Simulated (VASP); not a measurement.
Here is a VASP 6.6.1 calculation.

Contents of INCAR:

```
PREC = Accurate
ENCUT = 1340
EDIFF = 1E-6
ISMEAR = 0
SIGMA = 0.1
LREAL = F
LASPH = T
NELM = 120
ALGO = Normal
ISIF = 2
LWAVE = F
LCHARG = T
GGA = CA
LELF = T
LVHAR = T
NBANDS = 15
GGA_COMPAT = F
```

Contents of KPOINTS:

```
Automatic mesh
0
Gamma
  6 6 6
```

The input POSCAR:

```
BaO
1.0
    0.0000000000      2.7695000000      2.7695000000
    2.7695000000      0.0000000000      2.7695000000
    2.7695000000      2.7695000000      0.0000000000
Ba O
1 1
Direct
    0.0000000000      0.0000000000      0.0000000000
    0.5000000000      0.5000000000      0.5000000000
```

Potentials or basis: VASP PAW LDA potentials, release 64 (Ba_sv, O_h).

The run is started by

```bash
$ cat potpaw_LDA.64/Ba_sv/POTCAR potpaw_LDA.64/O_h/POTCAR > POTCAR
$ mpirun -np 1 vasp_std > vasp.out
```

Predict the pressure.

-2.6 GPa.

What does it give for the band gap on the k mesh?

1.83 eV.

Caveat: spin-orbit coupling is left out, which moves the levels of the heavy elements. A k mesh can miss the band edges.

Time and hardware: the LDA single point behind this (2 atoms in its input) needed 47 s of wall time on one MPI rank of Intel Xeon Platinum 8259CL (Skylake/Cascade Lake). The host was shared, so the time is rough.
